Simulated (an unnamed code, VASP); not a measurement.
ZrO2: VASP beside the unnamed code

File INCAR:

```
SYSTEM = ZrO2
PREC = Accurate
ENCUT = 600
EDIFF = 1E-6
ISMEAR = 0
SIGMA = 0.026000000000000002
LREAL = .False.
LASPH = .True.
NELM = 120
ALGO = Normal
ISIF = 2
LWAVE = .False.
LCHARG = .False.
GGA = PE
NBANDS = 19
GGA_COMPAT = .False.
```

File KPOINTS:

```
Automatic mesh
0
Gamma
  9 9 9
  0 0 0
```

POSCAR

```
ZrO2
1.0
    0.0000000000      2.5450727058      2.5450727058
    2.5450727058      0.0000000000      2.5450727058
    2.5450727058      2.5450727058      0.0000000000
Zr O
1 2
Direct
    0.0000000000      0.0000000000      0.0000000000
    0.7500000000      0.7500000000      0.7500000000
    0.2500000000      0.2500000000      0.2500000000
```

The input input.yaml:

```yaml
crystal:
  lattice:
    - [0.0, 2.5450727058, 2.5450727058]
    - [2.5450727058, 0.0, 2.5450727058]
    - [2.5450727058, 2.5450727058, 0.0]
  atoms:
    - { symbol: Zr, position: [0.0, 0.0, 0.0] }
    - { symbol: O, position: [0.75, 0.75, 0.75] }
    - { symbol: O, position: [0.25, 0.25, 0.25] }
hamiltonian:
  xc: pbe
  pseudopotentials: { kind: paw }
kpoints:
  mp_grid: { grid: [9, 9, 9] }
scf:
  occupations: { method: gaussian, width: 0.026 }
output:
  forces: true
  stress: true
  eigenvalues: true
```

Alike in both runs: task single point; functional PBE; k mesh 9 × 9 × 9; occupations gaussian, width 0.026 eV; no spin polarisation.

|  | VASP | unnamed code |
| --- | --- | --- |
| version | VASP 6.6.1 | unnamed code |
| potentials or method | VASP PAW PBE potentials, release 64 (Zr_sv, O) | unnamed-code PAW |
| plane-wave cutoff (eV) | 600 | 420 |
| valence electrons in the cell | 24 | 24 |

The unnamed code gave:

- gap on the k mesh at the Fermi level (eV): 3.41
- least direct gap on the mesh (eV): 3.89
- pressure (GPa): 3.7

Problem. What did VASP give for the same quantities?

Solution. gap on the k mesh at the Fermi level (eV): 3.40; least direct gap on the mesh (eV): 3.88; pressure (GPa): 3.8.

Noted on the unnamed code's run: odd divisions of the mesh miss points on the zone boundary, where band edges often lie, so the gap on the mesh can be too wide.

Run times:

|  | VASP | unnamed code |
| --- | --- | --- |
| wall time | not given | 0.39 s |
| run on | 1 core | 2 threads |
| processor | Intel Xeon 8259CL | AMD EPYC 9R45 (Zen 5) |
| launch command | `mpirun -np 1 vasp_std > vasp.out` | `dft run input.yaml --threads 2 --pin off --max-ram 5632MiB --backend cpu --events-out ev --progress --plain --runs-dir out` |

Each run was timed once on a host shared with other jobs, which can slow it. A run may also have computed things that aren't shown. The unnamed code was a development build.
